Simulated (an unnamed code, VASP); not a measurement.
# One calculation of ZnF2, two programs

The input POSCAR:

```
ZnF2
1.0
    4.6073507690      0.0000000000      0.0000000000
    0.0000000000      4.6073507690      0.0000000000
    0.0000000000      0.0000000000      3.0629565022
Zn F
2 4
Direct
    0.0000000000      0.0000000000      0.0000000000
    0.5000000000      0.5000000000      0.5000000000
    0.3031901719      0.3031901719      0.0000000000
    0.1968098281      0.8031901719      0.5000000000
    0.8031901719      0.1968098281      0.5000000000
    0.6968098281      0.6968098281      0.0000000000
```

The input INCAR.step1:

```
SYSTEM = ZnF2
PREC     = Accurate       ! precision mode
ENCUT    = 660            ! plane-wave cutoff, eV
ISMEAR   = 0              ! smearing method
SIGMA    = 0.01           ! smearing width, eV
LREAL    = .False.        ! projectors in reciprocal space
LASPH    = .True.         ! aspherical terms in the spheres
NELM     = 120            ! most SCF steps
NBANDS   = 35             ! bands
GGA      = PE             ! functional
ALGO     = Normal         ! electronic algorithm
EDIFF    = 1E-5           ! SCF threshold, eV
LWAVE    = .True.         ! write WAVECAR
LCHARG   = .False.        ! write CHGCAR
GGA_COMPAT= .False.
```

The input INCAR.step2:

```
SYSTEM = ZnF2
PREC     = Accurate       ! precision mode
ENCUT    = 660            ! plane-wave cutoff, eV
EDIFF    = 1E-6           ! SCF threshold, eV
ISMEAR   = 0              ! smearing method
SIGMA    = 0.01           ! smearing width, eV
LREAL    = .False.        ! projectors in reciprocal space
LASPH    = .True.         ! aspherical terms in the spheres
NELM     = 120            ! most SCF steps
ALGO     = Normal         ! electronic algorithm
ISIF     = 2              ! what is computed and relaxed
LWAVE    = .False.        ! write WAVECAR
LCHARG   = .False.        ! write CHGCAR
METAGGA  = R2SCAN         ! meta-GGA
LMIXTAU  = .True.       
NBANDS   = 35             ! bands
ISTART   = 1            
GGA_COMPAT= .False.
```

KPOINTS

```
Automatic mesh
0
Gamma
  4 4 6
  0 0 0
```

Input for the unnamed code:

```yaml
crystal:
  lattice:
    - [4.607350769, 0.0, 0.0]
    - [0.0, 4.607350769, 0.0]
    - [0.0, 0.0, 3.0629565022]
  atoms:
    - { symbol: Zn, position: [0.0, 0.0, 0.0] }
    - { symbol: Zn, position: [0.5, 0.5, 0.5] }
    - { symbol: F, position: [0.3031901719, 0.3031901719, 0.0] }
    - { symbol: F, position: [0.1968098281, 0.8031901719, 0.5] }
    - { symbol: F, position: [0.8031901719, 0.1968098281, 0.5] }
    - { symbol: F, position: [0.6968098281, 0.6968098281, 0.0] }
kpoints:
  mp_grid: { grid: [4, 4, 6] }
hamiltonian:
  xc: r2scan
scf:
  occupations: { method: fixed }
  n_extra_bands: 5
output:
  forces: true
  stress: true
  eigenvalues: true
```

Alike in both runs: task single point; functional r2SCAN; k mesh 4 × 4 × 6; no spin polarisation.

|  | VASP | unnamed code |
| --- | --- | --- |
| version | VASP 6.6.1 | unnamed code |
| potentials or method | VASP PAW PBE potentials, release 64 (Zn, F) | plane waves, PAW |
| plane-wave cutoff (eV) | 660 | 500 |
| occupations | gaussian, width 0.01 eV | fixed |
| valence electrons in the cell | 52 | 52 |

VASP gave:

```
gap on the k mesh at the Fermi level (eV)                     : 4.33
pressure (GPa)                                                : 9.4
traceless stress, the component that is largest in VASP (GPa) : 1.57
rms of the force components (eV/Å)                            : 0.059
```

Task: Estimate the unnamed code's values.

Result: gap on the k mesh at the Fermi level (eV): 4.39; pressure (GPa): 8.7; traceless stress, the component that is largest in VASP (GPa): 1.14; rms of the force components (eV/Å): 0.051.

VASP's potentials were made for PBE, not for r2SCAN. Atom by atom the forces differ by 0.008 eV/Å (rms over components).

Run times:

|  | unnamed code | VASP |
| --- | --- | --- |
| wall time | 3.7 s | not given |
| run on | 2 threads | 1 core |
| processor | Arm Neoverse V2 | Intel Xeon 6975P-C (Granite Rapids) |
| launch command | `dft run input.yaml --threads 2 --pin off --max-ram 3686MiB --backend cpu --events-out ev --progress --plain --runs-dir out` | `mpirun -np 1 vasp_std > vasp.out` |

Each run was timed once on a shared host, so it is rough. A run may also have computed things that aren't shown. The unnamed code was a development build. These times show the scale of the cost.
